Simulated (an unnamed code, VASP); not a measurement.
# One calculation of Y2Zr, two programs

```xyz
3
Lattice="0.0000 3.7113 3.7113 3.7113 0.0000 3.7113 3.7113 3.7113 0.0000" Properties=species:S:1:pos:R:3 pbc="T T T"
Y     1.8556    1.8556    1.8556
Y     5.5669    5.5669    5.5669
Zr    0.0000    0.0000    0.0000
```

Alike in both runs: functional PBE; k mesh 12 × 12 × 12; occupations gaussian, width 0.1 eV; no spin polarisation.

The unnamed code relaxed the structure, and its values are those at the end. VASP's run is a single point on that final structure, the one shown.

```csv
,VASP,unnamed code
version,VASP 6.6.1,unnamed code
potentials or method,"VASP PAW PBE potentials, release 64 (Y_sv, Zr_sv)","scalar-relativistic, plane waves, PAW"
plane-wave cutoff (eV),520,420
valence electrons in the cell,34,34
```

|  | VASP | unnamed code | unnamed code less VASP |
| --- | --- | --- | --- |
| gap on the k mesh at the Fermi level (eV) | none | none | - |
| pressure (GPa) | -0.1 | 0.0 | +0.04 |

A gap of «none» marks a metal or a gap that the smearing closes.

Cost of the runs:

|  | unnamed code | VASP |
| --- | --- | --- |
| wall time | 21 s | not given |
| run on | 1 thread | 1 core |
| processor | Arm Neoverse V1 | Intel Xeon Platinum 8375C (Ice Lake) |
| launch command | `dft run input.yaml --threads 1 --pin off --max-ram 2560MiB --backend cpu --events-out ev --progress --plain --runs-dir out` | `mpirun -np 1 vasp_std > vasp.out` |

Each time is that of a single run on a shared host, so it is rough. The unnamed code's time covers its whole relaxation, of 2 steps. The unnamed code was a development build. These times show the scale of the cost.
